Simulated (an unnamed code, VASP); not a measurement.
# NaTi2 in VASP and in the unnamed code

```
Na Ti
1.0
     3.68186    0.00000    0.00000
    -1.84093    3.18858    0.00000
     0.00000    0.00000    3.97543
Na Ti
1 2
Cartesian
  0.0000 0.0000 0.0000
  0.0000 2.1257 1.9877
  1.8409 1.0629 1.9877
```

Alike in both runs: task relaxation of cell and atoms; functional PBE; k mesh 6 × 6 × 4; occupations gaussian, width 0.1 eV; no spin polarisation.

|  | VASP | unnamed code |
| --- | --- | --- |
| version | VASP 6.6.1 | unnamed code |
| potentials or method | VASP PAW PBE potentials, release 64 (Na_pv, Ti_sv), cutoff 600 eV | scalar-relativistic, plane waves, PAW |
| valence electrons in the cell | 31 | 33 |

VASP gave:

```
gap on the k mesh at the Fermi level, each at its own relaxed structure (eV)  : none
relaxed volume (Å³/atom)                                                      : 19.56
relaxed length of the cell vector where the two differ most in proportion (Å) : 5.162
```

Question: What did the unnamed code give for the same quantities?

Answer: gap on the k mesh at the Fermi level, each at its own relaxed structure (eV): none; relaxed volume (Å³/atom): 19.61; relaxed length of the cell vector where the two differ most in proportion (Å): 5.174.

A gap of «none» marks a metal or a gap that the smearing closes. VASP's potentials hold 31 valence electrons a cell and the unnamed code's 33, so a difference there can come from the potentials and not from the codes.

The k mesh is coarse, so the values compare programs but aren't converged. Noted on VASP's run: the volume moved by over 15 %.

Cost of the runs:

- unnamed code: 30 s of wall time on 1 thread of an Intel Xeon 6975P-C (Granite Rapids), started by `dft run input.yaml --threads 1 --pin off --max-ram 2560MiB --backend cpu --events-out ev --progress --plain --runs-dir out`.

Each time is that of a single run on a host shared with other jobs, which can slow it. The unnamed code's time covers its whole relaxation, of 20 steps. The unnamed code was a development build. These times show the scale of the cost.
